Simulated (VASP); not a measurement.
# AlAs5 (Pmmm) in VASP: single point with PBE

Aim: the single point of AlAs5 with PBE.

Everything below comes from runs of VASP 6.6.1. Logs are shortened: lines on timing, memory, paths and dates and some standing lists are left out, and cuts for length are marked.

**1. The cell of the first run**

The structure is orthorhombic, space group Pmmm (No. 47). The conventional cell has a = 4.215 Å, b = 5.394 Å, c = 8.584 Å, α = 90.00°, β = 90.00°, γ = 90.00°. Within 3.3 Å of Al (site symmetry mmm) lie 4 As at 2.47 Å. Within 3.2 Å of As (site symmetry m) lie 3 As at 2.39 to 3.00 Å and 1 Al at 2.47 Å. Within 3.4 Å of As (site symmetry mmm) lie 4 As at 2.60 Å.

The cell was generated, and may not be a known phase.

**2. Single point, PBE**

Input file INCAR:

```
SYSTEM = AlAs5
PREC = Accurate ; ENCUT = 500
EDIFF = 1E-6 ; ISMEAR = 0
SIGMA = 0.2 ; LREAL = .False.
LASPH = .True. ; NELM = 120
ALGO = Normal ; ISIF = 2
LWAVE = .False. ; LCHARG = .False.
GGA = PE ; NBANDS = 23
GGA_COMPAT = .False.
```

Input file KPOINTS:

```
regular mesh
0
Gamma
  4 3 3
  0 0 0
```

Input file POSCAR:

```
AlAs5
1.0
    4.2148226756      0.0000000000      0.0000000000
    0.0000000000      5.3936673364      0.0000000000
    0.0000000000      0.0000000000      8.5835760186
Al As
1 5
Direct
    0.0000000000      0.0000000000      0.0000000000
    0.0000000000      0.2217051950      0.7479825371
    0.0000000000      0.7782948050      0.2520174629
    0.0000000000      0.7782948050      0.7479825371
    0.0000000000      0.2217051950      0.2520174629
    0.0000000000      0.5000000000      0.5000000000
```

Potentials or basis: VASP PAW PBE potentials, release 64 (Al, As).

Launch:

```bash
cat potpaw_PBE.64/Al/POTCAR potpaw_PBE.64/As/POTCAR > POTCAR
mpirun -np 1 vasp_std > vasp.out
```

OUTCAR:

```text
SYSTEM = AlAs5
   PREC = Accurate
   ENCUT = 500
   EDIFF = 1E-6
   ISMEAR = 0
   LREAL = .False.
   LASPH = .True.
   NELM = 120
   ISIF = 2
   GGA = PE

 ion  position               nearest neighbor table
   1  0.000  0.000  0.000-   2 2.47   3 2.47   4 2.47   5 2.47
   2  0.000  0.222  0.748-   4 2.39   1 2.47   6 2.60
   3  0.000  0.778  0.252-   5 2.39   1 2.47   6 2.60
   4  0.000  0.778  0.748-   2 2.39   1 2.47   6 2.60
   5  0.000  0.222  0.252-   3 2.39   1 2.47   6 2.60
   6  0.000  0.500  0.500-   2 2.60   3 2.60   4 2.60   5 2.60

  LATTYP: Found a simple orthorhombic cell.
 ALAT       =     4.2148226756
 B/A-ratio  =     1.2796902151
 C/A-ratio  =     2.0365212677

  Lattice vectors:

 A1 = (   4.2148226756,   0.0000000000,   0.0000000000)
 A2 = (   0.0000000000,   5.3936673364,   0.0000000000)
 A3 = (   0.0000000000,   0.0000000000,   8.5835760186)

Analysis of symmetry for initial positions (statically):
=====================================================================
 Subroutine PRICEL returns:
 Original cell was already a primitive cell.

 Routine SETGRP: Setting up the symmetry group for a
 simple orthorhombic supercell.

 Subroutine GETGRP returns: Found  8 space group operations
 (whereof  8 operations were pure point group operations)
 out of a pool of  8 trial point group operations.

The static configuration has the point symmetry D_2h.

Analysis of symmetry for dynamics (positions and initial velocities):
=====================================================================
 Subroutine PRICEL returns:
 Original cell was already a primitive cell.

 Routine SETGRP: Setting up the symmetry group for a
 simple orthorhombic supercell.

 Subroutine GETGRP returns: Found  8 space group operations
 (whereof  8 operations were pure point group operations)
 out of a pool of  8 trial point group operations.

The dynamic configuration has the point symmetry D_2h.

 Subroutine INISYM returns: Found  8 space group operations
 (whereof  8 operations are pure point group operations),
 and found     1 'primitive' translations

----------------------------------------------------------------------------------------

                                     Primitive cell

[... 84 lines left out ...]
   NELM   =    120;   NELMIN=  2; NELMDL= -5     # of ELM steps
   EDIFF  = 0.1E-05   stopping-criterion for ELM
   LREAL  =      F    real-space projection
   EDIFFG = 0.1E-04   stopping-criterion for IOM
   NSW    =      0    number of steps for IOM
   IBRION =     -1    ionic relax: 0-MD 1-quasi-New 2-CG
   NFREE  =      0    steps in history (QN), initial steepest desc. (CG)
   ISIF   =      2    stress and relaxation
   ISYM   =      2    0-nonsym 1-usesym 2-fastsym
   POTIM  = 0.5000    time-step for ionic-motion
   TEBEG  =    0.0;   TEEND  =   0.0 temperature during run
   PSTRESS=    0.0 pullay stress
   NELECT =      28.0000    total number of electrons
   NUPDOWN=      -1.0000    fix difference up-down
   EMIN   =  10.00;   EMAX   =-10.00  energy-range for DOS
   EFERMI =   0.00;   METHOD = LEGACY
   ISMEAR =     0;   SIGMA  =   0.20  broadening in eV -4-tet -1-fermi 0-gaus
   EFERMI_NEDOS =   21; number of points for ismear=-14 and -15
   IALGO  =     38    algorithm
   IMIX   =      4    mixing-type and parameters
     AMIX     =   0.40;   BMIX     =  1.00
     AMIX_MAG =   1.60;   BMIX_MAG =  1.00
  volume/ion in A,a.u.               =      32.52       219.47
  Fermi-wavevector in a.u.,A,eV,Ry     =   0.857071  1.619630  9.994447  0.734571
  Thomas-Fermi vector in A             =   1.974069
   LORBIT       =      0    0 simple, 1 ext, 2 COOP (PROOUT), +10 PAW based schemes
   GGA     = PE    functional components
   LHFCALC =     F    Hartree Fock is set to
   AEXX    =    0.0000 exact exchange contribution
   IVDW    =     0    specifies the selected vdW correction
   LEPSILON=     F    determine dielectric tensor
   LRPA    =     F    only Hartree local field effects (RPA)
 non-spin polarized calculation
 Gauss-broadening in eV      SIGMA  =   0.20
  energy-cutoff  :      500.00
  volume of cell :      195.13
 maximum number of plane-waves:      4979
 NGX is ok and might be reduce to    32

 number of electron      27.9999998 magnetization

 Free energy of the ion-electron system (eV)
  ---------------------------------------------------
  ext. energy  EPLUGINS =         0.00000000
  ---------------------------------------------------
  free energy    TOTEN  =       -23.98738204 eV

  energy without entropy =      -23.90759521  energy(sigma->0) =      -23.94748863

 E-fermi :   1.6187     XC(G=0):  -7.7225

 val. band max:        1.5877408378   @ k =   0.2500   0.3333   0.3333
 cond. band min:       1.7890013639   @ k =   0.2500   0.3333   0.0000
 fundamental gap:      0.2012605261
 Fermi energy:         1.6187228086

 k-point     1 :       0.0000    0.0000    0.0000
  band No.  band energies     occupation
      1     -11.5570      2.00000
      2     -10.7441      2.00000
      3      -8.7098      2.00000
      4      -7.0448      2.00000
      5      -6.5776      2.00000
      6      -4.2467      2.00000
[... 301 lines left out ...]
     22       6.5760      0.00000
     23       6.6418      0.00000

------------------------ aborting loop because EDIFF is reached ----------------------------------------

  FORCE on cell =-STRESS in cart. coord.  units (eV):
  Direction    XX          YY          ZZ          XY          YZ          ZX
  --------------------------------------------------------------------------------------
  -------------------------------------------------------------------------------------
  Total        0.0343835      0.2244263      0.4975566     -0.0000000      0.0000000      0.0000000
  in kB        0.2823114      1.8426912      4.0852756     -0.0000000      0.0000000      0.0000000
  external PRESSURE =       2.0700927 kB  Pullay stress =       0.0000000 kB

 VOLUME and BASIS-vectors are now :
 -----------------------------------------------------------------------------
  energy-cutoff  :      500.00
  volume of cell :      195.13
      direct lattice vectors                 reciprocal lattice vectors
     4.214822676  0.000000000  0.000000000     0.237257905  0.000000000  0.000000000
     0.000000000  5.393667336  0.000000000     0.000000000  0.185402610  0.000000000
     0.000000000  0.000000000  8.583576019     0.000000000  0.000000000  0.116501560

 POSITION                                       TOTAL-FORCE (eV/Angst)
 -----------------------------------------------------------------------------------
      0.00000      0.00000      0.00000        -0.000000      0.000000      0.000000
      0.00000      1.19580      6.42036         0.000000      0.045760     -0.010572
      0.00000      4.19786      2.16321        -0.000000     -0.045760      0.010572
      0.00000      4.19786      6.42036        -0.000000     -0.045760     -0.010572
      0.00000      1.19580      2.16321         0.000000      0.045760      0.010572
      0.00000      2.69683      4.29179        -0.000000      0.000000      0.000000
 -----------------------------------------------------------------------------------
    total drift:                               -0.000000      0.000000      0.000000

  FREE ENERGIE OF THE ION-ELECTRON SYSTEM (eV)
  ---------------------------------------------------
  free  energy   TOTEN  =       -23.9873820400 eV

  energy  without entropy=      -23.9075952125  energy(sigma->0) =      -23.94748863
```

stdout:

```text
POSCAR found type information on POSCAR AlAs
 POSCAR found :  2 types and       6 ions
 scaLAPACK will be used
 LDA part: xc-table for (Slater+PW92), standard interpolation
 POSCAR, INCAR and KPOINTS ok, starting setup
 FFT: planning ... GRIDC
 FFT: planning ... GRID_SOFT
 FFT: planning ... GRID
 WAVECAR not read
 entering main loop
```

Wall time 60 s (1 thread of Intel Xeon 8481C, shared host); peak memory 0.28 GiB.

Results:

```
Free energy            : -23.9874 eV
Pressure               : 0.2 GPa
Largest force          : 0.047 eV/Å
Band gap on the k mesh : zero (bands 14 and 15 overlap by 1.10 eV)
```

Forces in eV/Å, atoms in the order of the input:
```
Al   0.000  0.000  0.000
As   0.000  0.046 -0.011
As   0.000 -0.046  0.011
As   0.000 -0.046 -0.011
As   0.000  0.046  0.011
As   0.000  0.000  0.000
```

Stress tensor (GPa, compression positive):
```
0.03 0.00 0.00
0.00 0.18 0.00
0.00 0.00 0.41
```

Caveat: the k points lie up to 0.39 Å⁻¹ apart, too coarse for converged energies and pressures of a metal.

The gap in the log of VASP goes by the Fermi energy; the results here count the filled bands.